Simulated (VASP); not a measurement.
# Hf4O7 (P1) in VASP: single point with PBE

Aim: the single point of Hf4O7 with PBE.

Program: VASP 6.6.1. These are calculated values, not measurements. Logs are shortened: lines on timing, memory, paths and dates and some standing lists are left out, and cuts for length are marked.

## 1. The cell of the first run

The typed cell holds 11 atoms: a = 5.125 Å, b = 5.201 Å, c = 5.313 Å, α = 90.67°, β = 99.15°, γ = 89.69°.

## 2. Single point, PBE

Input file INCAR:

```
  PREC = Accurate
  ENCUT = 520
  EDIFF = 1E-6
  ISMEAR = 0
  SIGMA = 0.05
  LREAL = False
  LASPH = True
  NELM = 80
  ALGO = Normal
  ISIF = 2
  LWAVE = False
  LCHARG = False
  GGA = PE
  NBANDS = 52
```

Input file KPOINTS:

```
regular mesh
0
Gamma
  6 6 6
```

Input file POSCAR:

```
Hf4O7
1.0
    5.1252213309      0.0138880028      0.0072372384
    0.0140717108      5.2004156058     -0.0285205875
   -0.8525018036     -0.0310055368      5.2436925526
Hf O
4 7
Direct
    0.2724820112      0.0486066738      0.2137235138
    0.7252167013      0.5417990681      0.2891803530
    0.7211752495      0.9561745476      0.7896112131
    0.2724077358      0.4570836952      0.7108364952
    0.4509145384      0.7597165433      0.4744227474
    0.5560437983      0.2532897662      0.0276191276
    0.5388799118      0.2428086323      0.5207495429
    0.4531241381      0.7439727010      0.9728497273
    0.9378455896      0.8244807190      0.1520573045
    0.9322098151      0.6649108284      0.6464464729
    0.0655005108      0.1755568251      0.8558035022
```

Potentials or basis: VASP PAW PBE potentials, release 64 (Hf_pv, O).

On the command line:

```sh
$ cat potpaw_PBE.64/Hf_pv/POTCAR potpaw_PBE.64/O/POTCAR > POTCAR
$ mpirun -np 1 vasp_std > vasp.out
```

OUTCAR:

```text
PREC = Accurate
   ENCUT = 520
   EDIFF = 1E-6
   ISMEAR = 0
   LREAL = False
   LASPH = True
   NELM = 80
   ISIF = 2
   GGA = PE

 ion  position               nearest neighbor table
   1  0.272  0.049  0.214-   9 2.06  11 2.13   5 2.15   6 2.17   7 2.19   8 2.31   3 3.35   4 3.37
                             4 3.43   2 3.44   2 3.49   3 3.49   3 3.56   2 3.86
   2  0.725  0.542  0.289-   9 2.04  10 2.12   6 2.13   5 2.15   8 2.27   7 2.30   4 3.33   3 3.41
                             3 3.44   1 3.44   1 3.49   4 3.51   4 3.57   1 3.86
   3  0.721  0.956  0.790-  10 2.06  11 2.09   8 2.13   7 2.18   9 2.18   6 2.23   5 2.24   1 3.35
                             2 3.41   2 3.44   4 3.45   4 3.45   1 3.49   1 3.56
   4  0.272  0.457  0.711-  10 2.03  11 2.04   7 2.13   8 2.14   6 2.31   5 2.31   2 3.33   1 3.37
                             1 3.43   3 3.45   3 3.45   2 3.51   2 3.57
   5  0.451  0.760  0.474-   2 2.15   1 2.15   3 2.24   4 2.31
   6  0.556  0.253  0.028-   2 2.13   1 2.17   3 2.23   4 2.31
   7  0.539  0.243  0.521-   4 2.13   3 2.18   1 2.19   2 2.30
   8  0.453  0.744  0.973-   3 2.13   4 2.14   2 2.27   1 2.31
   9  0.938  0.824  0.152-   2 2.04   1 2.06   3 2.18
  10  0.932  0.665  0.646-   4 2.03   3 2.06   2 2.12
  11  0.066  0.176  0.856-   4 2.04   3 2.09   1 2.13

  LATTYP: Found a triclinic cell.
 ALAT       =     5.3126295047
 B/A-ratio  =     1.2742633324
 C/A-ratio  =     0.9788962031
 COS(alpha) =     0.0050745372
 COS(beta)  =     0.0116833060
 COS(gamma) =     0.6643234012

  Lattice vectors:

 A1 = (   0.8525018036,   0.0310055368,  -5.2436925526)
 A2 = (  -4.2727195273,   0.0171175340,  -5.2509297910)
 A3 = (   0.0140717108,   5.2004156058,  -0.0285205875)

Analysis of symmetry for initial positions (statically):
=====================================================================
 Subroutine PRICEL returns:
 Original cell was already a primitive cell.

 Routine SETGRP: Setting up the symmetry group for a
 triclinic supercell.

 Subroutine GETGRP returns: Found  1 space group operations
 (whereof  1 operations were pure point group operations)
 out of a pool of  2 trial point group operations.

The static configuration has the point symmetry C_1 .

Analysis of symmetry for dynamics (positions and initial velocities):
=====================================================================
 Subroutine PRICEL returns:
 Original cell was already a primitive cell.

 Routine SETGRP: Setting up the symmetry group for a
 triclinic supercell.

 Subroutine GETGRP returns: Found  1 space group operations
 (whereof  1 operations were pure point group operations)
 out of a pool of  2 trial point group operations.

The dynamic configuration has the point symmetry C_1 .

 Subroutine INISYM returns: Found  1 space group operations
 (whereof  1 operations are pure point group operations),
 and found     1 'primitive' translations

----------------------------------------------------------------------------------------

                                     Primitive cell

  volume of cell :     139.7885

  direct lattice vectors                    reciprocal lattice vectors
     5.125221331  0.013888003  0.007237238     0.195069704 -0.000353920  0.031711680
     0.014071711  5.200415606 -0.028520587    -0.000522567  0.192299507  0.001052095
    -0.852501804 -0.031005537  5.243692553    -0.000272074  0.001046411  0.190667262

  length of vectors
     5.125245257  5.200512851  5.312629505     0.197630831  0.192303096  0.190670327

  position of ions in fractional coordinates (direct lattice)
     0.272482011  0.048606674  0.213723514
     0.725216701  0.541799068  0.289180353
     0.721175249  0.956174548  0.789611213
     0.272407736  0.457083695  0.710836495
     0.450914538  0.759716543  0.474422747
     0.556043798  0.253289766  0.027619128
     0.538879912  0.242808632  0.520749543
     0.453124138  0.743972701  0.972849727
     0.937845590  0.824480719  0.152057304
     0.932209815  0.664910828  0.646446473
     0.065500511  0.175556825  0.855803502

  ion indices of the primitive-cell ions
   primitive index   ion index
                 1           1
                 2           2
                 3           3
                 4           4
                 5           5
                 6           6
                 7           7
                 8           8
                 9           9
                10          10
                11          11

----------------------------------------------------------------------------------------

 KPOINTS: regular mesh

Automatic generation of k-mesh.
 Grid dimensions read from file:
 generate k-points for:    6    6    6

 Generating k-lattice:

  Cartesian coordinates                     Fractional coordinates (reciprocal lattice)
     0.032511617 -0.000058987  0.005285280     0.166666667 -0.000000000  0.000000000
    -0.000087094  0.032049918  0.000175349     0.000000000  0.166666667  0.000000000
    -0.000045346  0.000174402  0.031777877     0.000000000 -0.000000000  0.166666667

  Length of vectors
     0.032938472  0.032050516  0.031778388

  Shift w.r.t. Gamma in fractional coordinates (k-lattice)
     0.000000000  0.000000000  0.000000000

 Subroutine IBZKPT returns following result:
 ===========================================

 Found    112 irreducible k-points:

 Following reciprocal coordinates:
            Coordinates               Weight
  0.000000  0.000000  0.000000      1.000000
  0.166667 -0.000000  0.000000      2.000000
  0.333333 -0.000000 -0.000000      2.000000
  0.500000  0.000000  0.000000      1.000000
 -0.000000  0.166667  0.000000      2.000000
  0.166667  0.166667  0.000000      2.000000
[... 16 lines left out ...]
  0.333333  0.000000  0.166667      2.000000
  0.500000  0.000000  0.166667      2.000000
 [... further k-points ...]
   k-points           NKPTS =    112   k-points in BZ     NKDIM =    112   number of bands    NBANDS=     52
   number of dos      NEDOS =    301   number of ions     NIONS =     11
   total plane-waves  NPLWV =  64000
   dimension x,y,z NGX =    40 NGY =   40 NGZ =   40
   dimension x,y,z NGXF=    80 NGYF=   80 NGZF=   80
   ions per type =               4   7
   NGX,Y,Z   is equivalent  to a cutoff of  12.97, 12.79, 12.52 a.u.
   NGXF,Y,Z  is equivalent  to a cutoff of  25.95, 25.57, 25.03 a.u.
 SYSTEM =  unknown system
   PREC   = accura    normal or accurate (medium, high low for compatibility)
   ISTART =      0    job   : 0-new  1-cont  2-samecut
   ICHARG =      2    charge: 1-file 2-atom 10-const
   ISPIN  =      1    spin polarized calculation?
   LNONCOLLINEAR =      F non collinear calculations
   LSORBIT =      F    spin-orbit coupling
   LASPH  =      T    aspherical Exc in radial PAW
   ENCUT  =  520.0 eV  38.22 Ry    6.18 a.u.   9.53  9.67  9.88*2*pi/ulx,y,z
   NELM   =     80;   NELMIN=  2; NELMDL= -5     # of ELM steps
   EDIFF  = 0.1E-05   stopping-criterion for ELM
   LREAL  =      F    real-space projection
   EDIFFG = 0.1E-04   stopping-criterion for IOM
   NSW    =      0    number of steps for IOM
   IBRION =     -1    ionic relax: 0-MD 1-quasi-New 2-CG
   NFREE  =      0    steps in history (QN), initial steepest desc. (CG)
   ISIF   =      2    stress and relaxation
   ISYM   =      2    0-nonsym 1-usesym 2-fastsym
   POTIM  = 0.5000    time-step for ionic-motion
   TEBEG  =    0.0;   TEEND  =   0.0 temperature during run
   PSTRESS=    0.0 pullay stress
   NELECT =      82.0000    total number of electrons
   NUPDOWN=      -1.0000    fix difference up-down
   EMIN   =  10.00;   EMAX   =-10.00  energy-range for DOS
   EFERMI =   0.00;   METHOD = LEGACY
   ISMEAR =     0;   SIGMA  =   0.05  broadening in eV -4-tet -1-fermi 0-gaus
   EFERMI_NEDOS =   21; number of points for ismear=-14 and -15
   IALGO  =     38    algorithm
   IMIX   =      4    mixing-type and parameters
     AMIX     =   0.40;   BMIX     =  1.00
     AMIX_MAG =   1.60;   BMIX_MAG =  1.00
  volume/ion in A,a.u.               =      12.71        85.76
  Fermi-wavevector in a.u.,A,eV,Ry     =   1.370426  2.589730 25.552667  1.878068
  Thomas-Fermi vector in A             =   2.496213
   LORBIT       =      0    0 simple, 1 ext, 2 COOP (PROOUT), +10 PAW based schemes
   GGA     = PE    functional components
   LHFCALC =     F    Hartree Fock is set to
   AEXX    =    0.0000 exact exchange contribution
   IVDW    =     0    specifies the selected vdW correction
   LEPSILON=     F    determine dielectric tensor
   LRPA    =     F    only Hartree local field effects (RPA)
 non-spin polarized calculation
 Gauss-broadening in eV      SIGMA  =   0.05
  energy-cutoff  :      520.00
  volume of cell :      139.79
 maximum number of plane-waves:      3796
 NGX is ok and might be reduce to    40
   NGX = 19   NGY = 19   NGZ = 19

 number of electron      82.0000002 magnetization

 Free energy of the ion-electron system (eV)
  ---------------------------------------------------
  ext. energy  EPLUGINS =         0.00000000
  ---------------------------------------------------
  free energy    TOTEN  =      -110.63978049 eV

  energy without entropy =     -110.63978049  energy(sigma->0) =     -110.63978049

 E-fermi :   5.8829     XC(G=0): -11.1300

 val. band max:        5.5730357987   @ k =   0.3333   0.1667   0.3333
 cond. band min:       6.4818736986   @ k =   0.5000   0.5000  -0.0000
 fundamental gap:      0.9088378999
 Fermi energy:         5.8828657543

 k-point     1 :       0.0000    0.0000    0.0000
  band No.  band energies     occupation
      1     -26.9543      2.00000
      2     -26.9356      2.00000
      3     -26.8661      2.00000
      4     -26.7026      2.00000
      5     -26.6086      2.00000
      6     -26.5924      2.00000
[... 44 lines left out ...]
     51       9.2904      0.00000
     52       9.5498      0.00000

 k-point     2 :       0.1667   -0.0000    0.0000
  band No.  band energies     occupation
      1     -26.9377      2.00000
      2     -26.9267      2.00000
      3     -26.8566      2.00000
      4     -26.6994      2.00000
      5     -26.6246      2.00000
      6     -26.5936      2.00000
[... 1202 lines left out ...]
 k-point    24 :       0.5000    0.0000    0.1667
  band No.  band energies     occupation
      1     -26.9176      2.00000
      2     -26.8457      2.00000
      3     -26.8176      2.00000
      4     -26.7096      2.00000
      5     -26.6932      2.00000
      6     -26.6167      2.00000
[... 44 lines left out ...]
     51       9.4419      0.00000
     52       9.6717      0.00000

 [... further k-points ...]
[... 5 lines left out ...]
  --------------------------------------------------------------------------------------
  -------------------------------------------------------------------------------------
  Total       -2.3042207     -2.3749812     -2.3861406     -0.2188543      0.0787769     -0.1374775
  in kB      -26.4096894    -27.2207062    -27.3486095     -2.5083854      0.9028973     -1.5756897
  external PRESSURE =     -26.9930017 kB  Pullay stress =       0.0000000 kB

 VOLUME and BASIS-vectors are now :
 -----------------------------------------------------------------------------
  energy-cutoff  :      520.00
  volume of cell :      139.79
      direct lattice vectors                 reciprocal lattice vectors
     5.125221331  0.013888003  0.007237238     0.195069704 -0.000353920  0.031711680
     0.014071711  5.200415606 -0.028520587    -0.000522567  0.192299507  0.001052095
    -0.852501804 -0.031005537  5.243692553    -0.000272074  0.001046411  0.190667262

 POSITION                                       TOTAL-FORCE (eV/Angst)
 -----------------------------------------------------------------------------------
      1.21501      0.24993      1.12129         0.046221     -0.085071     -0.088971
      3.47799      2.81869      1.50617        -0.067671      0.102710      0.023736
      3.03649      4.95804      4.11843         0.022380     -0.038589      0.065583
      0.79659      2.35877      3.71634        -0.007510      0.022789      0.051722
      1.91728      3.94239      2.46932         0.047762      0.011711     -0.010139
      2.82987      1.32408      0.14163        -0.033340      0.004083      0.011797
      2.32136      1.25404      2.72763        -0.056211     -0.004892      0.003503
      1.50347      3.84510      5.08339         0.058386     -0.006455     -0.028060
      4.68864      4.29595      0.78061        -0.013504      0.004966     -0.023241
      4.23604      3.45072      3.37755        -0.007959     -0.007828     -0.039011
     -0.39140      0.88734      4.48304         0.011446     -0.003425      0.033082
 -----------------------------------------------------------------------------------
    total drift:                               -0.000784     -0.000336     -0.000123

  FREE ENERGIE OF THE ION-ELECTRON SYSTEM (eV)
  ---------------------------------------------------
  free  energy   TOTEN  =      -110.6397804899 eV

  energy  without entropy=     -110.6397804899  energy(sigma->0) =     -110.63978049
```

It took 20 min on 1 thread of AMD EPYC (Zen 3), shared host; peak memory 0.62 GiB.

What came out:

| Property | Result |
| --- | --- |
| Free energy | -110.6398 eV |
| Pressure | -2.7 GPa |
| Largest force | 0.131 eV/Å |
| Band gap on the k mesh | 0.91 eV (least direct gap 0.98 eV) |

Forces on the atoms (eV/Å):
```
Hf   0.046 -0.085 -0.089
Hf  -0.068  0.103  0.024
Hf   0.022 -0.039  0.066
Hf  -0.008  0.023  0.052
O    0.048  0.012 -0.010
O   -0.033  0.004  0.012
O   -0.056 -0.005  0.004
O    0.058 -0.006 -0.028
O   -0.014  0.005 -0.023
O   -0.008 -0.008 -0.039
O    0.011 -0.003  0.033
```

Caveat: spin-orbit coupling is left out, which moves the levels of the heavy elements. A k mesh can miss the band edges.
